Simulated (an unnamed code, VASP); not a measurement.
**Two plane-wave programs on BN**

```
B N
1.0
     2.50399    0.00000    0.00000
    -1.25200    2.16852    0.00000
     0.00000    0.00000    6.66120
B N
2 2
Cartesian
  -0.3000 1.2957 1.6653
  1.2520 0.7228 4.9959
  0.0000 1.4457 4.9959
  1.2520 0.7228 1.6653
```

Alike in both runs: task single point; functional PBE; k mesh 12 × 12 × 4; occupations gaussian, width 0.05 eV; no spin polarisation.

|  | VASP | unnamed code |
| --- | --- | --- |
| version | VASP 6.6.1 | unnamed code |
| potentials or method | VASP PAW PBE potentials, release 64 (B, N) | scalar-relativistic, plane waves, PAW |
| plane-wave cutoff (eV) | 520 | 420 |
| valence electrons in the cell | 16 | 16 |

```tsv
	VASP	unnamed code	unnamed code less VASP
gap on the k mesh at the Fermi level (eV)	2.42	2.44	+0.018
least direct gap on the mesh (eV)	3.75	3.76	+0.013
rms of the force components (eV/Å)	11.073	10.911	-0.1616
```

Atom by atom the forces differ by 0.162 eV/Å (rms over components).

Cost of the runs:

- unnamed code: 8.8 s of wall time on 1 thread of an AMD EPYC 7R43 (Zen 3), started by `dft run input.yaml --threads 1 --pin off --max-ram 2560MiB --backend cpu --events-out ev --progress --plain --runs-dir out`.

Each time is that of a single run on a shared host, so it is rough. A time includes anything else that the run computed. The unnamed code was a development build. These times show the scale of the cost.
